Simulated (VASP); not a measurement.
# CsPbCl3 (Pm-3m) in VASP: single point with r2SCAN

Aim: the single point of CsPbCl3 with r2SCAN.

Everything below comes from runs of VASP 6.6.1. Logs are shortened: lines on timing, memory, paths and dates and some standing lists are left out, and cuts for length are marked.

## 1. The cell of the first run

It takes space group Pm-3m (No. 221, cubic). Conventional cell: a = 5.619 Å, b = 5.619 Å, c = 5.619 Å, α = 90.00°, β = 90.00°, γ = 90.00°. Within 5.2 Å of Cs (site symmetry m-3m) lie 12 Cl at 3.97 Å and 8 Pb at 4.87 Å. Within 3.7 Å of Pb (site symmetry m-3m) lie 6 Cl at 2.81 Å. Within 3.7 Å of Cl (site symmetry 4/mmm) lie 2 Pb at 2.81 Å.

## 2. Single point, r2SCAN

File POSCAR:

```
CsPbCl3
1.0
    5.6186544532      0.0000000000      0.0000000000
    0.0000000000      5.6186544532      0.0000000000
    0.0000000000      0.0000000000      5.6186544532
Cs Pb Cl
1 1 3
Direct
    0.5000000000      0.5000000000      0.5000000000
    0.0000000000      0.0000000000      0.0000000000
    0.5000000000      0.0000000000      0.0000000000
    0.0000000000      0.5000000000      0.0000000000
    0.0000000000      0.0000000000      0.5000000000
```

File INCAR.step1:

```
  ALGO = Normal
  EDIFF = 1E-4
  ENCUT = 520
  GGA = PE
  ISMEAR = 0
  LASPH = True
  LCHARG = False
  LREAL = False
  LWAVE = True
  NBANDS = 30
  NELM = 100
  PREC = Accurate
  SIGMA = 0.01
```

File INCAR.step2:

```
  ALGO = Normal
  EDIFF = 1E-6
  ENCUT = 520
  ISIF = 2
  ISMEAR = 0
  ISTART = 1
  LASPH = True
  LCHARG = False
  LMIXTAU = True
  LREAL = False
  LWAVE = False
  METAGGA = R2SCAN
  NBANDS = 30
  NELM = 100
  PREC = Accurate
  SIGMA = 0.01
```

File KPOINTS:

```
k-points
0
Gamma
  6 6 6
```

Potentials or basis: VASP PAW PBE potentials, release 64 (Cs_sv, Pb_d, Cl).

Command:

```bash
cat potpaw_PBE.64/Cs_sv/POTCAR potpaw_PBE.64/Pb_d/POTCAR potpaw_PBE.64/Cl/POTCAR > POTCAR
cp INCAR.step1 INCAR
mpirun -np 1 vasp_std > vasp.out
cp INCAR.step2 INCAR
mpirun -np 1 vasp_std > vasp.out
```

OUTCAR:

```text
EDIFF = 1E-6
   ENCUT = 520
   ISIF = 2
   ISMEAR = 0
   ISTART = 1
   LASPH = True
   LREAL = False
   METAGGA = R2SCAN
   NELM = 100
   PREC = Accurate

 ion  position               nearest neighbor table
   1  0.500  0.500  0.500-
   2  0.000  0.000  0.000-   3 2.81   4 2.81   5 2.81   5 2.81   4 2.81   3 2.81
   3  0.500  0.000  0.000-   2 2.81   2 2.81
   4  0.000  0.500  0.000-   2 2.81   2 2.81
   5  0.000  0.000  0.500-   2 2.81   2 2.81

  LATTYP: Found a simple cubic cell.
 ALAT       =     5.6186544532

  Lattice vectors:

 A1 = (   5.6186544532,   0.0000000000,   0.0000000000)
 A2 = (   0.0000000000,   5.6186544532,   0.0000000000)
 A3 = (   0.0000000000,   0.0000000000,   5.6186544532)

Analysis of symmetry for initial positions (statically):
=====================================================================
 Subroutine PRICEL returns:
 Original cell was already a primitive cell.

 Routine SETGRP: Setting up the symmetry group for a
 simple cubic supercell.

 Subroutine GETGRP returns: Found 48 space group operations
 (whereof 48 operations were pure point group operations)
 out of a pool of 48 trial point group operations.

The static configuration has the point symmetry O_h .

Analysis of symmetry for dynamics (positions and initial velocities):
=====================================================================
 Subroutine PRICEL returns:
 Original cell was already a primitive cell.

 Routine SETGRP: Setting up the symmetry group for a
 simple cubic supercell.

 Subroutine GETGRP returns: Found 48 space group operations
 (whereof 48 operations were pure point group operations)
 out of a pool of 48 trial point group operations.

The dynamic configuration has the point symmetry O_h .

 Subroutine INISYM returns: Found 48 space group operations
 (whereof 48 operations are pure point group operations),
 and found     1 'primitive' translations

----------------------------------------------------------------------------------------

                                     Primitive cell

  volume of cell :     177.3769

[... 83 lines left out ...]
   ISPIN  =      1    spin polarized calculation?
   LNONCOLLINEAR =      F non collinear calculations
   LSORBIT =      F    spin-orbit coupling
   LASPH  =      T    aspherical Exc in radial PAW
   ENCUT  =  520.0 eV  38.22 Ry    6.18 a.u.  10.45 10.45 10.45*2*pi/ulx,y,z
   NELM   =    100;   NELMIN=  2; NELMDL=  0     # of ELM steps
   EDIFF  = 0.1E-05   stopping-criterion for ELM
   LREAL  =      F    real-space projection
   EDIFFG = 0.1E-04   stopping-criterion for IOM
   NSW    =      0    number of steps for IOM
   IBRION =     -1    ionic relax: 0-MD 1-quasi-New 2-CG
   NFREE  =      0    steps in history (QN), initial steepest desc. (CG)
   ISIF   =      2    stress and relaxation
   ISYM   =      2    0-nonsym 1-usesym 2-fastsym
   POTIM  = 0.5000    time-step for ionic-motion
   TEBEG  =    0.0;   TEEND  =   0.0 temperature during run
   PSTRESS=    0.0 pullay stress
   NELECT =      44.0000    total number of electrons
   NUPDOWN=      -1.0000    fix difference up-down
   EMIN   =  10.00;   EMAX   =-10.00  energy-range for DOS
   EFERMI =   0.00;   METHOD = LEGACY
   ISMEAR =     0;   SIGMA  =   0.01  broadening in eV -4-tet -1-fermi 0-gaus
   EFERMI_NEDOS =   21; number of points for ismear=-14 and -15
   IALGO  =     38    algorithm
   IMIX   =      4    mixing-type and parameters
     AMIX     =   0.40;   BMIX     =  1.00
     AMIX_MAG =   1.60;   BMIX_MAG =  1.00
  volume/ion in A,a.u.               =      35.48       239.40
  Fermi-wavevector in a.u.,A,eV,Ry     =   1.028632  1.943833 14.396106  1.058084
  Thomas-Fermi vector in A             =   2.162638
   LORBIT       =      0    0 simple, 1 ext, 2 COOP (PROOUT), +10 PAW based schemes
   METAGGA = R2SCAN    functional components
   LHFCALC =     F    Hartree Fock is set to
   AEXX    =    0.0000 exact exchange contribution
   IVDW    =     0    specifies the selected vdW correction
   LEPSILON=     F    determine dielectric tensor
   LRPA    =     F    only Hartree local field effects (RPA)
 non-spin polarized calculation
 Gauss-broadening in eV      SIGMA  =   0.01
  energy-cutoff  :      520.00
  volume of cell :      177.38
 maximum number of plane-waves:      4801
 NGX is ok and might be reduce to    42
   NGX = 21   NGY = 21   NGZ = 21

 number of electron      44.0000009 magnetization

 Free energy of the ion-electron system (eV)
  ---------------------------------------------------
  ext. energy  EPLUGINS =         0.00000000
  ---------------------------------------------------
  free energy    TOTEN  =      -108.17483815 eV

  energy without entropy =     -108.17483815  energy(sigma->0) =     -108.17483815

 E-fermi :   1.5453     XC(G=0):  -8.2212

 val. band max:        1.5006096761   @ k =   0.5000   0.5000   0.5000
 cond. band min:       3.8415538034   @ k =   0.5000   0.5000   0.5000
 fundamental gap:      2.3409441273
 Fermi energy:         1.5452699275

 k-point     1 :       0.0000    0.0000    0.0000
  band No.  band energies     occupation
      1     -20.4837      2.00000
      2     -15.8917      2.00000
      3     -15.8917      2.00000
      4     -15.6182      2.00000
      5     -15.6182      2.00000
      6     -15.6182      2.00000
[... 649 lines left out ...]
     29       7.5658      0.00000
     30       8.8015      0.00000

------------------------ aborting loop because EDIFF is reached ----------------------------------------

  FORCE on cell =-STRESS in cart. coord.  units (eV):
  Direction    XX          YY          ZZ          XY          YZ          ZX
  --------------------------------------------------------------------------------------
  -------------------------------------------------------------------------------------
  Total        0.8228434      0.8228434      0.8228434      0.0000000      0.0000000     -0.0000000
  in kB        7.4324295      7.4324295      7.4324295      0.0000000      0.0000000     -0.0000000
  external PRESSURE =       7.4324295 kB  Pullay stress =       0.0000000 kB

 VOLUME and BASIS-vectors are now :
 -----------------------------------------------------------------------------
  energy-cutoff  :      520.00
  volume of cell :      177.38
      direct lattice vectors                 reciprocal lattice vectors
     5.618654453  0.000000000  0.000000000     0.177978555  0.000000000  0.000000000
     0.000000000  5.618654453  0.000000000     0.000000000  0.177978555  0.000000000
     0.000000000  0.000000000  5.618654453     0.000000000  0.000000000  0.177978555

 POSITION                                       TOTAL-FORCE (eV/Angst)
 -----------------------------------------------------------------------------------
      2.80933      2.80933      2.80933         0.000000      0.000000      0.000000
      0.00000      0.00000      0.00000         0.000000      0.000000      0.000000
      2.80933      0.00000      0.00000         0.000000      0.000000      0.000000
      0.00000      2.80933      0.00000         0.000000      0.000000      0.000000
      0.00000      0.00000      2.80933         0.000000      0.000000      0.000000
 -----------------------------------------------------------------------------------
    total drift:                               -0.000000      0.000000     -0.000000

  FREE ENERGIE OF THE ION-ELECTRON SYSTEM (eV)
  ---------------------------------------------------
  free  energy   TOTEN  =      -108.1748381505 eV

  energy  without entropy=     -108.1748381505  energy(sigma->0) =     -108.17483815
```

OUTCAR.step1:

```text
EDIFF = 1E-4
   ENCUT = 520
   GGA = PE
   ISMEAR = 0
[... 886 lines left out ...]
      0.00000      0.00000      0.00000         0.000000      0.000000      0.000000
      2.80933      0.00000      0.00000         0.000000      0.000000      0.000000
      0.00000      2.80933      0.00000         0.000000      0.000000      0.000000
      0.00000      0.00000      2.80933         0.000000      0.000000      0.000000
 -----------------------------------------------------------------------------------
    total drift:                               -0.000000      0.000000     -0.000000

  FREE ENERGIE OF THE ION-ELECTRON SYSTEM (eV)
  ---------------------------------------------------
  free  energy   TOTEN  =       -17.5133908848 eV

  energy  without entropy=      -17.5133908848  energy(sigma->0) =      -17.51339088
```

OSZICAR.step1:

```text
N       E                     dE             d eps       ncg     rms          rms(c)
DAV:   1     0.412912296704E+03    0.41291E+03   -0.18815E+04  1200   0.131E+03
DAV:   2     0.302839584342E+02   -0.38263E+03   -0.36602E+03  1410   0.319E+02
DAV:   3    -0.165770990604E+02   -0.46861E+02   -0.46488E+02  1514   0.122E+02
DAV:   4    -0.183090086191E+02   -0.17319E+01   -0.17262E+01  1566   0.298E+01
DAV:   5    -0.183700453957E+02   -0.61037E-01   -0.61015E-01  1564   0.472E+00    0.534E+00
DAV:   6    -0.175385453750E+02    0.83150E+00   -0.14789E+00  1734   0.126E+01    0.347E+00
DAV:   7    -0.175004178731E+02    0.38128E-01   -0.60165E-01  1790   0.447E+00    0.192E+00
DAV:   8    -0.175156193816E+02   -0.15202E-01   -0.83604E-02  1734   0.232E+00    0.305E-01
DAV:   9    -0.175127518253E+02    0.28676E-02   -0.19665E-02  1842   0.114E+00    0.131E-01
DAV:  10    -0.175133267029E+02   -0.57488E-03   -0.21349E-03  1468   0.270E-01    0.509E-02
DAV:  11    -0.175133908848E+02   -0.64182E-04   -0.15914E-04  1270   0.102E-01
   1 F= -.17513391E+02 E0= -.17513391E+02  d E =-.176013E-41
```

It took 6.8 min on 1 thread of Intel Xeon Platinum 8375C at 2.90GHz (Ice Lake), shared host; peak memory 0.35 GiB.

Results:

| Item | Value |
| --- | --- |
| Free energy | -108.1748 eV |
| Pressure | 0.7 GPa |
| Band gap on the k mesh | 2.34 eV, direct |

Levels at points of the mesh, in eV from the valence-band top:
```csv
k point,band 19,band 20,band 21,band 22,band 23,band 24,band 25,band 26
"(0.00, 0.00, 0.00)",-2.79,-2.68,-2.68,-2.68,3.84,4.67,4.67,5.67
"(0.50, 0.00, 0.00)",-2.89,-2.79,-2.79,-1.76,3.44,5.16,5.59,5.77
"(0.50, 0.50, 0.00)",-2.97,-2.91,-2.37,-0.85,2.93,2.93,5.35,5.90
"(0.50, 0.50, 0.50)",-2.36,-2.36,-2.36,0.00,2.34,2.34,2.34,5.71
```

Caveat: the PAW data sets were made with another functional, which shifts forces and pressure a little; spin-orbit coupling is left out, which moves the levels of the heavy elements. A k mesh can miss the band edges.
